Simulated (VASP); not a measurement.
# Cs2SnI6 (Fm-3m) in VASP: relaxation of cell and atoms with PBE

Aim: the relaxation of cell and atoms of Cs2SnI6 with PBE.

All numbers are computed with VASP 6.6.1; they aren't measurements. Logs are shortened: lines on timing, memory, paths and dates and some standing lists are left out, and cuts for length are marked.

### Step 1. The cell of the first run

Symmetry: Fm-3m, No. 225, cubic system. The conventional cell has a = 12.037 Å, b = 12.037 Å, c = 12.037 Å, α = 90.00°, β = 90.00°, γ = 90.00°. Cs (site symmetry -43m) has 12 I at 4.26 Å and 4 Sn at 5.21 Å within 5.6 Å. Within 3.8 Å of Sn (site symmetry m-3m) lie 6 I at 2.91 Å. Within 3.8 Å of I (site symmetry 4mm) lie 1 Sn at 2.91 Å.

### Step 2. Relaxation of cell and atoms, PBE

Input file INCAR:

```
  PREC = Accurate
  ENCUT = 500
  EDIFF = 1E-7
  ISMEAR = 0
  SIGMA = 0.01
  LREAL = F
  LASPH = T
  NELM = 120
  ALGO = Normal
  ISIF = 3
  LWAVE = F
  LCHARG = F
  GGA = PE
  IBRION = 2
  NSW = 100
  EDIFFG = -0.005
  GGA_COMPAT = F
  NELMIN = 4
```

Input file KPOINTS:

```
Automatic mesh
0
Gamma
  6 6 6
```

Input file POSCAR:

```
Cs2SnI6
1.0
    0.0000000000      6.0185611816      6.0185611816
    6.0185611816      0.0000000000      6.0185611816
    6.0185611816      6.0185611816      0.0000000000
Cs Sn I
2 1 6
Direct
    0.2500000000      0.2500000000      0.2500000000
    0.7500000000      0.7500000000      0.7500000000
    0.0000000000      0.0000000000      0.0000000000
    0.7581581820      0.2418418180      0.2418418180
    0.2418418180      0.7581581820      0.2418418180
    0.2418418180      0.7581581820      0.7581581820
    0.7581581820      0.2418418180      0.7581581820
    0.2418418180      0.2418418180      0.7581581820
    0.7581581820      0.7581581820      0.2418418180
```

Potentials or basis: VASP PAW PBE potentials, release 64 (Cs_sv, Sn_d, I).

Command:

```sh
> cat potpaw_PBE.64/Cs_sv/POTCAR potpaw_PBE.64/Sn_d/POTCAR potpaw_PBE.64/I/POTCAR > POTCAR
> mpirun -np 1 vasp_std > vasp.out
```

OUTCAR:

```text
PREC = Accurate
   ENCUT = 500
   EDIFF = 1E-7
   ISMEAR = 0
   LREAL = F
   LASPH = T
   NELM = 120
   ISIF = 3
   GGA = PE
   IBRION = 2
   NSW = 100
   EDIFFG = -0.005
   NELMIN = 4

 ion  position               nearest neighbor table
   1  0.250  0.250  0.250-
   2  0.750  0.750  0.750-
   3  0.000  0.000  0.000-   4 2.91   5 2.91   6 2.91   7 2.91   8 2.91   9 2.91
   4  0.758  0.242  0.242-   3 2.91
   5  0.242  0.758  0.242-   3 2.91
   6  0.242  0.758  0.758-   3 2.91
   7  0.758  0.242  0.758-   3 2.91
   8  0.242  0.242  0.758-   3 2.91
   9  0.758  0.758  0.242-   3 2.91

  LATTYP: Found a face centered cubic cell.
 ALAT       =    12.0371223632

  Lattice vectors:

 A1 = (   0.0000000000,   6.0185611816,   6.0185611816)
 A2 = (   6.0185611816,   0.0000000000,   6.0185611816)
 A3 = (   6.0185611816,   6.0185611816,   0.0000000000)

Analysis of symmetry for initial positions (statically):
=====================================================================
 Subroutine PRICEL returns:
 Original cell was already a primitive cell.

 Routine SETGRP: Setting up the symmetry group for a
 face centered cubic supercell.

 Subroutine GETGRP returns: Found 48 space group operations
 (whereof 48 operations were pure point group operations)
 out of a pool of 48 trial point group operations.

The static configuration has the point symmetry O_h .

Analysis of symmetry for dynamics (positions and initial velocities):
=====================================================================
 Subroutine PRICEL returns:
 Original cell was already a primitive cell.

 Routine SETGRP: Setting up the symmetry group for a
 face centered cubic supercell.

 Subroutine GETGRP returns: Found 48 space group operations
 (whereof 48 operations were pure point group operations)
 out of a pool of 48 trial point group operations.

The dynamic configuration has the point symmetry O_h .

 Subroutine INISYM returns: Found 48 space group operations
 (whereof 48 operations are pure point group operations),
 and found     1 'primitive' translations

----------------------------------------------------------------------------------------

                                     Primitive cell

  volume of cell :     436.0216

  direct lattice vectors                    reciprocal lattice vectors
     0.000000000  6.018561182  6.018561182    -0.083076334  0.083076334  0.083076334
     6.018561182  0.000000000  6.018561182     0.083076334 -0.083076334  0.083076334
     6.018561182  6.018561182  0.000000000     0.083076334  0.083076334 -0.083076334

  length of vectors
     8.511530849  8.511530849  8.511530849     0.143892432  0.143892432  0.143892432

  position of ions in fractional coordinates (direct lattice)
     0.250000000  0.250000000  0.250000000
     0.750000000  0.750000000  0.750000000
     0.000000000  0.000000000  0.000000000
     0.758158182  0.241841818  0.241841818
     0.241841818  0.758158182  0.241841818
     0.241841818  0.758158182  0.758158182
     0.758158182  0.241841818  0.758158182
     0.241841818  0.241841818  0.758158182
     0.758158182  0.758158182  0.241841818

  ion indices of the primitive-cell ions
   primitive index   ion index
                 1           1
                 2           2
                 3           3
                 4           4
                 5           5
                 6           6
                 7           7
                 8           8
                 9           9

----------------------------------------------------------------------------------------

 KPOINTS: Automatic mesh

Automatic generation of k-mesh.
 Grid dimensions read from file:
 generate k-points for:    6    6    6

 Generating k-lattice:

  Cartesian coordinates                     Fractional coordinates (reciprocal lattice)
    -0.013846056  0.013846056  0.013846056     0.166666667  0.000000000  0.000000000
     0.013846056 -0.013846056  0.013846056     0.000000000  0.166666667  0.000000000
     0.013846056  0.013846056 -0.013846056     0.000000000  0.000000000  0.166666667

  Length of vectors
     0.023982072  0.023982072  0.023982072

  Shift w.r.t. Gamma in fractional coordinates (k-lattice)
     0.000000000  0.000000000  0.000000000

 Subroutine IBZKPT returns following result:
 ===========================================

 Found     16 irreducible k-points:

 Following reciprocal coordinates:
            Coordinates               Weight
  0.000000  0.000000  0.000000      1.000000
  0.166667  0.000000  0.000000      8.000000
  0.333333  0.000000  0.000000      8.000000
  0.500000  0.000000  0.000000      4.000000
  0.166667  0.166667  0.000000      6.000000
  0.333333  0.166667  0.000000     24.000000
[... 8 lines left out ...]
 -0.333333  0.333333  0.166667     24.000000
 -0.333333  0.500000  0.166667     12.000000
   k-points           NKPTS =     16   k-points in BZ     NKDIM =     16   number of bands    NBANDS=     44
   number of dos      NEDOS =    301   number of ions     NIONS =      9
   total plane-waves  NPLWV = 262144
   dimension x,y,z NGX =    64 NGY =   64 NGZ =   64
   dimension x,y,z NGXF=   128 NGYF=  128 NGZF=  128
   ions per type =               2   1   6
   NGX,Y,Z   is equivalent  to a cutoff of  12.50, 12.50, 12.50 a.u.
   NGXF,Y,Z  is equivalent  to a cutoff of  25.00, 25.00, 25.00 a.u.
 SYSTEM =  unknown system
   PREC   = accura    normal or accurate (medium, high low for compatibility)
   ISTART =      0    job   : 0-new  1-cont  2-samecut
   ICHARG =      2    charge: 1-file 2-atom 10-const
   ISPIN  =      1    spin polarized calculation?
   LNONCOLLINEAR =      F non collinear calculations
   LSORBIT =      F    spin-orbit coupling
   LASPH  =      T    aspherical Exc in radial PAW
   ENCUT  =  500.0 eV  36.75 Ry    6.06 a.u.  15.52 15.52 15.52*2*pi/ulx,y,z
   NELM   =    120;   NELMIN=  4; NELMDL= -5     # of ELM steps
   EDIFF  = 0.1E-06   stopping-criterion for ELM
   LREAL  =      F    real-space projection
   EDIFFG = -.5E-02   stopping-criterion for IOM
   NSW    =    100    number of steps for IOM
   IBRION =      2    ionic relax: 0-MD 1-quasi-New 2-CG
   NFREE  =      1    steps in history (QN), initial steepest desc. (CG)
   ISIF   =      3    stress and relaxation
   ISYM   =      2    0-nonsym 1-usesym 2-fastsym
   POTIM  = 0.5000    time-step for ionic-motion
   TEBEG  =    0.0;   TEEND  =   0.0 temperature during run
   PSTRESS=    0.0 pullay stress
   NELECT =      74.0000    total number of electrons
   NUPDOWN=      -1.0000    fix difference up-down
   EMIN   =  10.00;   EMAX   =-10.00  energy-range for DOS
   EFERMI =   0.00;   METHOD = LEGACY
   ISMEAR =     0;   SIGMA  =   0.01  broadening in eV -4-tet -1-fermi 0-gaus
   EFERMI_NEDOS =   21; number of points for ismear=-14 and -15
   IALGO  =     38    algorithm
   IMIX   =      4    mixing-type and parameters
     AMIX     =   0.40;   BMIX     =  1.00
     AMIX_MAG =   1.60;   BMIX_MAG =  1.00
  volume/ion in A,a.u.               =      48.45       326.94
  Fermi-wavevector in a.u.,A,eV,Ry     =   0.906392  1.712833 11.177818  0.821546
  Thomas-Fermi vector in A             =   2.030074
   LORBIT       =      0    0 simple, 1 ext, 2 COOP (PROOUT), +10 PAW based schemes
   GGA     = PE    functional components
   LHFCALC =     F    Hartree Fock is set to
   AEXX    =    0.0000 exact exchange contribution
   IVDW    =     0    specifies the selected vdW correction
   LEPSILON=     F    determine dielectric tensor
   LRPA    =     F    only Hartree local field effects (RPA)
 conjugate gradient relaxation of ions
 non-spin polarized calculation
 Gauss-broadening in eV      SIGMA  =   0.01
  energy-cutoff  :      500.00
  volume of cell :      436.02
 maximum number of plane-waves:     11113
 NGX is ok and might be reduce to    64

 number of electron      74.0000011 magnetization

 Free energy of the ion-electron system (eV)
  ---------------------------------------------------
  ext. energy  EPLUGINS =         0.00000000
  ---------------------------------------------------
  free energy    TOTEN  =       -22.98285168 eV

  energy without entropy =      -22.98285168  energy(sigma->0) =      -22.98285168

 E-fermi :   1.2165     XC(G=0):  -7.4940

 val. band max:        1.1051110427   @ k =   0.0000   0.0000   0.0000
 cond. band min:       1.3611334613   @ k =   0.0000   0.0000   0.0000
 fundamental gap:      0.2560224186
 Fermi energy:         1.2165028016

 k-point     1 :       0.0000    0.0000    0.0000
  band No.  band energies     occupation
      1     -20.2462      2.00000
      2     -20.2462      2.00000
      3     -20.2043      2.00000
      4     -20.2043      2.00000
      5     -20.2043      2.00000
      6     -19.3870      2.00000
[... 36 lines left out ...]
     43       5.8374      0.00000
     44       5.8646      0.00000

 k-point     2 :       0.1667    0.0000    0.0000
  band No.  band energies     occupation
      1     -20.2462      2.00000
      2     -20.2462      2.00000
      3     -20.2043      2.00000
      4     -20.2043      2.00000
      5     -20.2043      2.00000
      6     -19.3868      2.00000
[... 36 lines left out ...]
     43       5.9923      0.00000
     44       5.9954      0.00000

 k-point     3 :       0.3333    0.0000    0.0000
  band No.  band energies     occupation
      1     -20.2462      2.00000
      2     -20.2462      2.00000
      3     -20.2043      2.00000
      4     -20.2043      2.00000
      5     -20.2043      2.00000
      6     -19.3864      2.00000
[... 600 lines left out ...]
     43       6.7773      0.00000
     44       6.8835      0.00000

 k-point    16 :      -0.3333    0.5000    0.1667
  band No.  band energies     occupation
      1     -20.2462      2.00000
      2     -20.2462      2.00000
      3     -20.2043      2.00000
      4     -20.2043      2.00000
      5     -20.2043      2.00000
      6     -19.3861      2.00000
[... 36 lines left out ...]
     43       7.0301      0.00000
     44       7.1559      0.00000

------------------------ aborting loop because EDIFF is reached ----------------------------------------

  FORCE on cell =-STRESS in cart. coord.  units (eV):
  Direction    XX          YY          ZZ          XY          YZ          ZX
  --------------------------------------------------------------------------------------
  -------------------------------------------------------------------------------------
  Total        0.0201324      0.0201324      0.0201324      0.0000000      0.0000000     -0.0000000
  in kB        0.0739773      0.0739773      0.0739773      0.0000000      0.0000000     -0.0000000
  external PRESSURE =       0.0739773 kB  Pullay stress =       0.0000000 kB

 VOLUME and BASIS-vectors are now :
 -----------------------------------------------------------------------------
  energy-cutoff  :      500.00
  volume of cell :      436.02
      direct lattice vectors                 reciprocal lattice vectors
     0.000000000  6.018561182  6.018561182    -0.083076334  0.083076334  0.083076334
     6.018561182  0.000000000  6.018561182     0.083076334 -0.083076334  0.083076334
     6.018561182  6.018561182  0.000000000     0.083076334  0.083076334 -0.083076334

 POSITION                                       TOTAL-FORCE (eV/Angst)
 -----------------------------------------------------------------------------------
      3.00928      3.00928      3.00928        -0.000000      0.000000      0.000000
      9.02784      9.02784      9.02784        -0.000000      0.000000      0.000000
      0.00000      0.00000      0.00000        -0.000000      0.000000      0.000000
      2.91108      6.01856      6.01856        -0.002478      0.000000      0.000000
      6.01856      2.91108      6.01856        -0.000000     -0.002478      0.000000
      9.12604      6.01856      6.01856         0.002478      0.000000      0.000000
      6.01856      9.12604      6.01856        -0.000000      0.002478      0.000000
      6.01856      6.01856      2.91108        -0.000000      0.000000     -0.002478
      6.01856      6.01856      9.12604        -0.000000      0.000000      0.002478
 -----------------------------------------------------------------------------------
    total drift:                                0.000000     -0.000000      0.000000

  FREE ENERGIE OF THE ION-ELECTRON SYSTEM (eV)
  ---------------------------------------------------
  free  energy   TOTEN  =       -22.9828516803 eV

  energy  without entropy=      -22.9828516803  energy(sigma->0) =      -22.98285168

 reached required accuracy - stopping structural energy minimisation
```

Wall time 11 min (1 thread of Oxide Virtual Turin-like, shared host); peak memory 0.71 GiB.

Results:

```yaml
Free_energy: -22.9829 eV
Pressure_after_relaxing: 0.0 GPa
Band_gap_on_the_k_mesh: 0.26 eV
```

Forces on the atoms (eV/Å):
```
Cs   0.000  0.000  0.000
Cs   0.000  0.000  0.000
Sn   0.000  0.000  0.000
I   -0.002  0.000  0.000
I    0.000 -0.002  0.000
I    0.002  0.000  0.000
I    0.000  0.002  0.000
I    0.000  0.000 -0.002
I    0.000  0.000  0.002
```

Final structure:
```
Cs Sn I
1.0
     0.00000    6.01856    6.01856
     6.01856    0.00000    6.01856
     6.01856    6.01856    0.00000
Cs Sn I
2 1 6
Direct
  0.25000 0.25000 0.25000
  0.75000 0.75000 0.75000
  0.00000 0.00000 0.00000
  0.75816 0.24184 0.24184
  0.24184 0.75816 0.24184
  0.24184 0.75816 0.75816
  0.75816 0.24184 0.75816
  0.24184 0.24184 0.75816
  0.75816 0.75816 0.24184
```

Levels at points of the mesh, in eV from the valence-band top:
| k point | band 34 | band 35 | band 36 | band 37 | band 38 | band 39 | band 40 | band 41 |
| --- | --- | --- | --- | --- | --- | --- | --- | --- |
| (0.00, 0.00, 0.00) | -0.44 | 0.00 | 0.00 | 0.00 | 0.26 | 4.02 | 4.02 | 4.02 |
| (0.50, 0.00, 0.00) | -0.42 | -0.28 | -0.25 | -0.25 | 1.04 | 3.56 | 4.93 | 4.93 |
| (0.50, 0.50, 0.00) | -0.61 | -0.61 | -0.60 | -0.02 | 1.30 | 4.46 | 4.46 | 4.66 |

Caveat: the relaxation stopped at its first step, so nothing moved; semilocal functionals underestimate gaps, and a narrow one can read as zero; spin-orbit coupling is left out, which moves the levels of the heavy elements. A k mesh can miss the band edges.
